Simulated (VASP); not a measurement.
Set up this calculation in VASP 6.6.1, as the native input.

```yaml
Task: single point
Functional: r2SCAN
Potentials_or_basis: VASP PAW PBE potentials, release 64 (Ba_sv, Zr_sv, O_h)
Cutoff: 1480 eV
k_mesh: 6 × 6 × 6
Occupations: gaussian, width 0.05 eV
Spin: no spin polarisation
Dipole_correction: no
Further_INCAR_settings: ALGO = Normal; EDIFF = 1e-06; NBANDS = 28
```

The system is BaZrO3.

```
CELL_PARAMETERS angstrom
4.18150 0.00000 0.00000
0.00000 4.18150 0.00000
0.00000 0.00000 4.18150
ATOMIC_POSITIONS crystal
Ba 0.50000 0.45561 0.45561
Zr 0.00000 0.00000 0.00000
O 0.50000 0.00000 0.00000
O 0.00000 0.50000 0.00000
O 0.00000 0.00000 0.50000
```

This cell differs from its parent crystal: all Ba atoms moved +0.263 Å, as atom 1 towards its neighbour atom 3 (O) at 2.957 Å.

One way to write it, as run:

POSCAR

```
BaZrO3
1.0
    4.1815000000      0.0000000000      0.0000000000
    0.0000000000      4.1815000000      0.0000000000
    0.0000000000      0.0000000000      4.1815000000
Ba Zr O
1 1 3
Direct
    0.5000000000      0.4556103001      0.4556103001
    0.0000000000      0.0000000000      0.0000000000
    0.5000000000      0.0000000000      0.0000000000
    0.0000000000      0.5000000000      0.0000000000
    0.0000000000      0.0000000000      0.5000000000
```

INCAR.step1

```
ALGO = Normal
EDIFF = 1E-5
ENCUT = 1480
GGA = PE
GGA_COMPAT = False
ISMEAR = 0
LASPH = True
LCHARG = False
LREAL = False
LWAVE = True
NBANDS = 28
NELM = 120
PREC = Accurate
SIGMA = 0.05
```

INCAR.step2

```
ALGO = Normal
EDIFF = 1E-6
ENCUT = 1480
GGA_COMPAT = False
ISIF = 2
ISMEAR = 0
ISTART = 1
LASPH = True
LCHARG = False
LMIXTAU = True
LREAL = False
LWAVE = False
METAGGA = R2SCAN
NBANDS = 28
NELM = 120
PREC = Accurate
SIGMA = 0.05
```

KPOINTS

```
k-points
0
Gamma
  6 6 6
```

Potentials or basis: VASP PAW PBE potentials, release 64 (Ba_sv, Zr_sv, O_h).

Launch:

```bash
$ cat potpaw_PBE.64/Ba_sv/POTCAR potpaw_PBE.64/Zr_sv/POTCAR potpaw_PBE.64/O_h/POTCAR > POTCAR
$ cp INCAR.step1 INCAR
$ mpirun -np 1 vasp_std > vasp.out
$ cp INCAR.step2 INCAR
$ mpirun -np 1 vasp_std > vasp.out
```

Results of the run:

- Pressure: 5.3 GPa
- Largest force: 1.330 eV/Å
- Band gap on the k mesh: 3.67 eV (least direct gap 3.89 eV)

Caveat: the cell differs from its parent crystal (all Ba atoms moved +0.263 Å, as atom 1 towards its neighbour atom 3 (O) at 2.957 Å); the cell stands under pressure; the PAW data sets were made with another functional, which shifts forces and pressure a little; spin-orbit coupling is left out, which moves the levels of the heavy elements.

Wall time 16 min on 1 thread of Intel(R) Xeon(R) 6975P-C (Granite Rapids), on a shared host, peak memory 0.79 GiB.
